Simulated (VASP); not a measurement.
Input of a VASP 6.6.1 run:

Contents of INCAR:

```
  PREC = Accurate
  ENCUT = 400
  EDIFF = 1E-6
  ISMEAR = 0
  SIGMA = 0.02
  LREAL = F
  LASPH = T
  NELM = 120
  ALGO = Normal
  ISIF = 2
  LWAVE = F
  LCHARG = T
  LDIPOL = T
  IDIPOL = 3
  DIPOL = 0.5 0.5 0.500
  LELF = T
  LVHAR = T
  LVACPOTAV = T
  NBANDS = 16
  GGA_COMPAT = F
  NELMDL = -8
```

File KPOINTS:

```
Automatic mesh
0
Gamma
  9 9 1
```

Contents of POSCAR:

```
InP
1.0
    4.1450000000      0.0000000000      0.0000000000
   -2.0725000000      3.5896752987      0.0000000000
    0.0000000000      0.0000000000     28.0000000000
In P
1 1
Direct
    0.3333333333      0.6666666667      0.5101964286
    0.6666666667      0.3333333333      0.4898035714
```

Potentials or basis: VASP PAW LDA potentials, release 64 (In_d, P).

The run is started by

```bash
$ cat potpaw_LDA.64/In_d/POTCAR potpaw_LDA.64/P/POTCAR > POTCAR
$ mpirun -np 1 vasp_std > vasp.out
```

Task: Estimate the band gap on the k mesh.

Result: 1.34 eV (least direct gap 1.35 eV).

Task: Estimate the largest force.

Result: 0.230 eV/Å.

Forces on the atoms (eV/Å):
```
In   0.000  0.000 -0.230
P    0.000  0.000  0.230
```

Caveat: spin-orbit coupling is left out, which moves the levels of the heavy elements.

Cost: the LDA single point behind this (2 atoms in its input) took 90 s on one MPI rank of Intel Xeon (Emerald Rapids). The host was shared with other jobs.
